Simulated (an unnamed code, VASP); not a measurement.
**Al: VASP beside the unnamed code**

```xyz
4
Lattice="2.8144 0.0000 0.0000 -1.4072 2.4374 0.0000 0.0000 0.0000 9.2410" Properties=species:S:1:pos:R:3 pbc="T T T"
Al   -0.3642    0.0000    0.0000
Al    0.0000    1.6249    2.3103
Al    0.3642    0.0000    4.6205
Al    1.4072    0.8125    6.9308
```

Change from the starting cell: mode 4 frozen in at -0.364 Å, equal normal strain along x and y +0.0000.

Alike in both runs: task single point; functional PBE; dispersion D3(BJ); k mesh 18 × 18 × 4; occupations gaussian, width 0.15 eV; no spin polarisation.

|  | VASP | unnamed code |
| --- | --- | --- |
| version | VASP 6.6.1 | unnamed code |
| potentials or method | VASP PAW PBE potentials, release 64 (Al) | scalar-relativistic, plane waves, PAW |
| plane-wave cutoff (eV) | 520 | 420 |
| valence electrons in the cell | 12 | 12 |

|  | VASP | unnamed code | unnamed code less VASP |
| --- | --- | --- | --- |
| gap on the k mesh at the Fermi level (eV) | none | none | - |
| pressure (GPa) | 1.2 | 1.2 | 0.00 |
| traceless stress, the component that is largest in VASP (GPa) | 1.95 | 1.94 | -0.004 |
| rms of the force components (eV/Å) | 0.148 | 0.148 | +0.0004 |

Atom by atom the forces differ by 0.000 eV/Å (rms over components). A gap of «none» marks a metal or a gap that the smearing closes.

Time and hardware:

|  | VASP | unnamed code |
| --- | --- | --- |
| wall time | not given | 23 s |
| run on | 1 core | 2 threads |
| processor | Intel Xeon Platinum 8259CL (Skylake/Cascade Lake) | Arm Neoverse N1 |
| launch command | `mpirun -np 1 vasp_std > vasp.out` | `dft run input.yaml --threads 2 --pin off --max-ram 4096MiB --backend cpu --events-out ev --progress --plain --runs-dir out` |

Each time is that of a single run on a host shared with other jobs, which can slow it. A time includes anything else that the run computed. The unnamed code was a development build.
